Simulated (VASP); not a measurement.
# Co in VASP: single point with PBE

Aim: the single point of Co with PBE.

All numbers are computed with VASP 6.6.1; they aren't measurements. Logs are shortened: lines on timing, memory, paths and dates and some standing lists are left out, and cuts for length are marked.

### Step 1. The cell of the first run

The cell holds a slab with vacuum, 6 atoms: a = 2.487 Å, b = 2.487 Å, c = 25.238 Å, α = 90.00°, β = 90.00°, γ = 120.00°.

### Step 2. Single point, PBE, collinear spin, ferromagnetic start

INCAR

```
ALGO = Normal
DIPOL = 0.5 0.5 0.500
EDIFF = 1E-7
ENCUT = 520
GGA = PE
IDIPOL = 3
ISIF = 2
ISMEAR = 1
ISPIN = 2
KPAR = 4
LASPH = True
LCHARG = True
LDIPOL = True
LMAXMIX = 4
LORBIT = 11
LREAL = False
LVACPOTAV = True
LVHAR = True
LWAVE = False
MAGMOM = 2 2 2 2 2 2
NBANDS = 40
NELM = 150
PREC = Accurate
SIGMA = 0.1
```

KPOINTS

```
k-points
0
Gamma
  12 12 1
```

POSCAR

```
Co
1.0
    2.4873648738      0.0000000000      0.0000000000
   -1.2436824369      2.1541211692      0.0000000000
    0.0000000000      0.0000000000     25.2383599541
Co
6
Direct
    0.3313670000      0.6497470000      0.2966830000
    0.6702970000      0.3205170000      0.3814580000
    0.3331570000      0.6758580000      0.4583120000
    0.6800340000      0.3522140000      0.5421650000
    0.3338420000      0.6569830000      0.6196690000
    0.6755110000      0.3283840000      0.7016180000
```

Potentials or basis: VASP PAW PBE potentials, release 64 (Co).

Launch:

```sh
$ cat potpaw_PBE.64/Co/POTCAR > POTCAR
$ mpirun -np 4 vasp_std > vasp.out
```

OUTCAR:

```text
EDIFF = 1E-7
   ENCUT = 520
   GGA = PE
   ISIF = 2
   ISMEAR = 1
   ISPIN = 2
   LASPH = True
   LORBIT = 11
   LREAL = False
   NELM = 150
   PREC = Accurate

 ion  position               nearest neighbor table
   1  0.331  0.650  0.297-   2 2.57   2 2.58   2 2.58
   2  0.670  0.321  0.381-   3 2.39   3 2.41   3 2.45   1 2.57   1 2.58   1 2.58
   3  0.333  0.676  0.458-   2 2.39   2 2.41   2 2.45   4 2.54   4 2.56   4 2.57
   4  0.680  0.352  0.542-   5 2.41   5 2.41   5 2.46   3 2.54   3 2.56   3 2.57
   5  0.334  0.657  0.620-   4 2.41   4 2.41   4 2.46   6 2.51   6 2.52   6 2.52
   6  0.676  0.328  0.702-   5 2.51   5 2.52   5 2.52

  LATTYP: Found a hexagonal cell.
 ALAT       =     2.4873648738
 C/A-ratio  =    10.1466255393

  Lattice vectors:

 A1 = (   2.4873648738,   0.0000000000,   0.0000000000)
 A2 = (  -1.2436824369,   2.1541211692,   0.0000000000)
 A3 = (   0.0000000000,   0.0000000000,  25.2383599541)

Analysis of symmetry for initial positions (statically):
=====================================================================
 Subroutine PRICEL returns:
 Original cell was already a primitive cell.

 Routine SETGRP: Setting up the symmetry group for a
 hexagonal supercell.

 Subroutine GETGRP returns: Found  1 space group operations
 (whereof  1 operations were pure point group operations)
 out of a pool of 24 trial point group operations.

The static configuration has the point symmetry C_1 .

Analysis of symmetry for dynamics (positions and initial velocities):
=====================================================================
 Subroutine PRICEL returns:
 Original cell was already a primitive cell.

 Routine SETGRP: Setting up the symmetry group for a
 hexagonal supercell.

 Subroutine GETGRP returns: Found  1 space group operations
 (whereof  1 operations were pure point group operations)
 out of a pool of 24 trial point group operations.

The dynamic configuration has the point symmetry C_1 .

Analysis of structural, dynamic, and magnetic symmetry:
=====================================================================
 Subroutine PRICEL returns:
 Original cell was already a primitive cell.

 Routine SETGRP: Setting up the symmetry group for a
 hexagonal supercell.

 Subroutine GETGRP returns: Found  1 space group operations
 (whereof  1 operations were pure point group operations)
 out of a pool of 24 trial point group operations.

The overall configuration has the point symmetry C_1 .

 Subroutine INISYM returns: Found  1 space group operations
 (whereof  1 operations are pure point group operations),
 and found     1 'primitive' translations

----------------------------------------------------------------------------------------

                                     Primitive cell

  volume of cell :     135.2293

  direct lattice vectors                    reciprocal lattice vectors
     2.487364874  0.000000000  0.000000000     0.402031889  0.232113220  0.000000000
    -1.243682437  2.154121169  0.000000000     0.000000000  0.464226439  0.000000000
     0.000000000  0.000000000 25.238359954     0.000000000  0.000000000  0.039622226

  length of vectors
     2.487364874  2.487364874 25.238359954     0.464226439  0.464226439  0.039622226

  position of ions in fractional coordinates (direct lattice)
     0.331367000  0.649747000  0.296683000
     0.670297000  0.320517000  0.381458000
     0.333157000  0.675858000  0.458312000
     0.680034000  0.352214000  0.542165000
     0.333842000  0.656983000  0.619669000
     0.675511000  0.328384000  0.701618000

  ion indices of the primitive-cell ions
   primitive index   ion index
                 1           1
                 2           2
                 3           3
                 4           4
                 5           5
                 6           6

----------------------------------------------------------------------------------------

 KPOINTS: k-points

Automatic generation of k-mesh.
 Grid dimensions read from file:
 generate k-points for:   12   12    1

 Generating k-lattice:

  Cartesian coordinates                     Fractional coordinates (reciprocal lattice)
     0.033502657  0.019342768  0.000000000     0.083333333  0.000000000  0.000000000
[... 46 lines left out ...]
   ions per type =               6
   NGX,Y,Z   is equivalent  to a cutoff of  12.03, 12.03, 12.65 a.u.
   NGXF,Y,Z  is equivalent  to a cutoff of  24.06, 24.06, 25.29 a.u.
 SYSTEM =  unknown system
   PREC   = accura    normal or accurate (medium, high low for compatibility)
   ISTART =      0    job   : 0-new  1-cont  2-samecut
   ICHARG =      2    charge: 1-file 2-atom 10-const
   ISPIN  =      2    spin polarized calculation?
   LNONCOLLINEAR =      F non collinear calculations
   LSORBIT =      F    spin-orbit coupling
   LASPH  =      T    aspherical Exc in radial PAW
   ENCUT  =  520.0 eV  38.22 Ry    6.18 a.u.   4.62  4.62 46.93*2*pi/ulx,y,z
   NELM   =    150;   NELMIN=  2; NELMDL= -5     # of ELM steps
   EDIFF  = 0.1E-06   stopping-criterion for ELM
   LREAL  =      F    real-space projection
   EDIFFG = 0.1E-05   stopping-criterion for IOM
   NSW    =      0    number of steps for IOM
   IBRION =     -1    ionic relax: 0-MD 1-quasi-New 2-CG
   NFREE  =      0    steps in history (QN), initial steepest desc. (CG)
   ISIF   =      2    stress and relaxation
   ISYM   =      2    0-nonsym 1-usesym 2-fastsym
   POTIM  = 0.5000    time-step for ionic-motion
   TEBEG  =    0.0;   TEEND  =   0.0 temperature during run
   PSTRESS=    0.0 pullay stress
   NELECT =      54.0000    total number of electrons
   NUPDOWN=      -1.0000    fix difference up-down
   EMIN   =  10.00;   EMAX   =-10.00  energy-range for DOS
   EFERMI =   0.00;   METHOD = LEGACY
   ISMEAR =     1;   SIGMA  =   0.10  broadening in eV -4-tet -1-fermi 0-gaus
   EFERMI_NEDOS =   21; number of points for ismear=-14 and -15
   IALGO  =     38    algorithm
   IMIX   =      4    mixing-type and parameters
     AMIX     =   0.40;   BMIX     =  1.00
     AMIX_MAG =   1.60;   BMIX_MAG =  1.00
  volume/ion in A,a.u.               =      22.54       152.10
  Fermi-wavevector in a.u.,A,eV,Ry     =   1.205542  2.278145 19.773790  1.453333
  Thomas-Fermi vector in A             =   2.341236
   LORBIT       =     11    0 simple, 1 ext, 2 COOP (PROOUT), +10 PAW based schemes
   GGA     = PE    functional components
   LHFCALC =     F    Hartree Fock is set to
   AEXX    =    0.0000 exact exchange contribution
   IVDW    =     0    specifies the selected vdW correction
   LEPSILON=     F    determine dielectric tensor
   LRPA    =     F    only Hartree local field effects (RPA)
 spin polarized calculation
 Methfessel and Paxton  Order N= 1 SIGMA  =   0.10
  energy-cutoff  :      520.00
  volume of cell :      135.23
 maximum number of plane-waves:      3676
   NGX =  9   NGY =  9   NGZ = 93

 dipolmoment           0.000000      0.000000      0.000183 electrons x Angstroem

 number of electron      53.9999995 magnetization      10.0055053

 number of electron      53.9999995 magnetization       9.9632025

 dipolmoment           0.000000      0.000000     -0.001246 electrons x Angstroem

 Free energy of the ion-electron system (eV)
  ---------------------------------------------------
  ext. energy  EPLUGINS =         0.00000000
  ---------------------------------------------------
  free energy    TOTEN  =       -40.59419029 eV

  energy without entropy =      -40.59291819  energy(sigma->0) =      -40.59376626

 E-fermi :   2.4614     XC(G=0):  -7.2549

 val. band max:        2.4593785583   @ k =  -0.1667   0.0833   0.0000
 cond. band min:       2.4677672850   @ k =   0.4167  -0.1667   0.0000
 fundamental gap:      0.0083887267
 Fermi energy:         2.4613957564

 spin component 1

 k-point     1 :       0.0000    0.0000    0.0000
  band No.  band energies     occupation
      1      -6.2226      1.00000
      2      -5.5737      1.00000
      3      -4.4561      1.00000
      4      -3.5229      1.00000
      5      -2.8655      1.00000
      6      -2.7083      1.00000
[... 997 lines left out ...]
     38       8.6122      0.00000
     39       8.7089      0.00000

 [... further k-points ...]

 spin component 2

 k-point     1 :       0.0000    0.0000    0.0000
  band No.  band energies     occupation
      1      -6.2221      1.00000
      2      -5.5595      1.00000
      3      -4.4087      1.00000
      4      -3.3342      1.00000
      5      -2.2933      1.00000
      6      -1.8410      1.00000
[... 997 lines left out ...]
     38       8.6734      0.00000
     39       8.7303      0.00000

 [... further k-points ...]

 [bands above 39 left out]

------------------------ aborting loop because EDIFF is reached ----------------------------------------

  FORCE on cell =-STRESS in cart. coord.  units (eV):
  Direction    XX          YY          ZZ          XY          YZ          ZX
  --------------------------------------------------------------------------------------
  -------------------------------------------------------------------------------------
  Total       -1.6707960     -1.8007534     -2.3119858      0.1143456     -0.0733843     -0.0049506
  in kB      -19.7953529    -21.3350702    -27.3920784      1.3547500     -0.8694467     -0.0586544
  external PRESSURE =     -22.8408339 kB  Pullay stress =       0.0000000 kB

 VOLUME and BASIS-vectors are now :
 -----------------------------------------------------------------------------
  energy-cutoff  :      520.00
  volume of cell :      135.23
      direct lattice vectors                 reciprocal lattice vectors
     2.487364874  0.000000000  0.000000000     0.402031889  0.232113220  0.000000000
    -1.243682437  2.154121169  0.000000000     0.000000000  0.464226439  0.000000000
     0.000000000  0.000000000 25.238359954     0.000000000  0.000000000  0.039622226

 POSITION                                       TOTAL-FORCE (eV/Angst)
 -----------------------------------------------------------------------------------
      0.01615      1.39963      7.48779        -0.003530      0.016098      0.701255
      1.26865      0.69043      9.62737        -0.034488      0.058122     -1.047431
     -0.01187      1.45588     11.56704         0.052570     -0.056152      0.806363
      1.25345      0.75871     13.68336         0.000205     -0.084924     -0.743192
      0.01331      1.41522     15.63943        -0.001509      0.060522      0.794922
      1.27184      0.70738     17.70769        -0.013248      0.006334     -0.511916
 -----------------------------------------------------------------------------------
    total drift:                               -0.000253     -0.000011      0.000141

  FREE ENERGIE OF THE ION-ELECTRON SYSTEM (eV)
  ---------------------------------------------------
  free  energy   TOTEN  =       -40.5941902922 eV

  energy  without entropy=      -40.5929181889  energy(sigma->0) =      -40.59376626

 vacuum level on the upper side and lower side of the slab         7.418         7.460

 total charge

# of ion       s       p       d       tot
------------------------------------------
    1        0.469   0.378   7.212   8.059
    2        0.487   0.516   7.264   8.266
    3        0.489   0.523   7.266   8.278
    4        0.487   0.519   7.264   8.270
    5        0.490   0.525   7.269   8.284
    6        0.474   0.389   7.228   8.091
--------------------------------------------------
tot          2.896   2.850  43.502  49.248

 magnetization (x)

# of ion       s       p       d       tot
------------------------------------------
    1       -0.012  -0.042   1.823   1.769
    2       -0.013  -0.050   1.736   1.672
    3       -0.014  -0.054   1.705   1.637
    4       -0.015  -0.054   1.704   1.635
    5       -0.014  -0.052   1.721   1.655
    6       -0.013  -0.040   1.792   1.739
--------------------------------------------------
tot         -0.081  -0.292  10.481  10.108
```

Wall time 12 min (4 MPI ranks of AMD EPYC 7R13 (Zen 3), shared host); peak memory 0.63 GiB.

What came out:

| Item | Value |
| --- | --- |
| Free energy | -40.5942 eV |
| Largest force | 1.050 eV/Å |
| Band gap on the k mesh | zero (filled and empty bands overlap) |
| Net moment | 9.96 μB per cell |
| Site moments | Co +1.77, +1.67, +1.64, +1.66, +1.74 (each value once) μB |
| Valence electrons inside the program's atomic spheres | Co 8.06, 8.27, 8.28, 8.09 (each value once) |

Forces in eV/Å, atoms in the order of the input:
```
Co  -0.004  0.016  0.701
Co  -0.034  0.058 -1.047
Co   0.053 -0.056  0.806
Co   0.000 -0.085 -0.743
Co  -0.002  0.061  0.795
Co  -0.013  0.006 -0.512
```

Levels at points of the mesh, in eV from the Fermi level:
Spin up:
```csv
k point,band 28,band 29,band 30,band 31,band 32,band 33,band 34,band 35,band 36,band 37
"(0.00, 0.00, 0.00)",-1.30,-1.28,-1.15,-1.15,-0.99,-0.97,-0.88,-0.82,-0.52,0.03
"(0.50, 0.00, 0.00)",-0.56,-0.55,-0.52,1.01,1.19,1.45,2.06,2.78,3.15,6.68
"(0.00, 0.50, 0.00)",-0.56,-0.55,-0.52,0.96,1.15,1.46,2.13,2.83,3.27,6.65
"(0.50, 0.50, 0.00)",-0.56,-0.55,-0.52,0.95,1.16,1.47,2.11,2.85,3.25,6.67
```
Spin down:
```
           k point  band 17  band 18  band 19  band 20  band 21  band 22  band 23  band 24  band 25  band 26
(0.00, 0.00, 0.00)    -0.91    -0.82    -0.81    -0.66    -0.65    -0.61    -0.60    -0.23    -0.02     0.04
(0.50, 0.00, 0.00)    -0.49    -0.09    -0.05     0.28     0.46     0.81     0.92     1.15     1.21     1.24
(0.00, 0.50, 0.00)    -0.49    -0.08    -0.05     0.27     0.48     0.81     0.87     1.16     1.21     1.25
(0.50, 0.50, 0.00)    -0.49    -0.09    -0.04     0.27     0.48     0.81     0.88     1.16     1.22     1.25
```
